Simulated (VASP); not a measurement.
PbSe, 2 atoms in the cell. Symmetry: Immm, No. 71, orthorhombic system. The conventional cell has a = 4.218 Å, b = 4.695 Å, c = 6.134 Å, α = 90.00°, β = 90.00°, γ = 90.00°. Pb (site symmetry mmm) has 6 Se at 3.07 to 3.16 Å within 4.0 Å. Se (site symmetry mmm) has 6 Pb at 3.07 to 3.16 Å within 4.0 Å. 

| Property | Result |
| --- | --- |
| Program | VASP 6.6.1 |
| Task | single point |
| Functional | PBE |
| Dispersion | D3(BJ) |
| Potentials or basis | VASP PAW PBE potentials, release 64 (Pb_d, Se) |
| Cutoff | 520 eV |
| k mesh | 10 × 10 × 10 |
| Occupations | gaussian, width 0.03 eV |
| Spin | no spin polarisation |
| Dipole correction | no |
| Further INCAR settings | ALGO = Normal; EDIFF = 1e-06; NBANDS = 17 |

Potentials or basis: VASP PAW PBE potentials, release 64 (Pb_d, Se).

The run is started by

```sh
$ cat potpaw_PBE.64/Pb_d/POTCAR potpaw_PBE.64/Se/POTCAR > POTCAR
$ mpirun -np 1 vasp_std > vasp.out
```

Hardware: 1 thread of Intel(R) Xeon(R) 6975P-C (Granite Rapids), on a shared host.

How long does it take, and how much memory?

Wall time 55 s on 1 thread of Intel(R) Xeon(R) 6975P-C (Granite Rapids), with other jobs on the host, peak memory 0.34 GiB. Counts: scf iterations 12, k points 171.
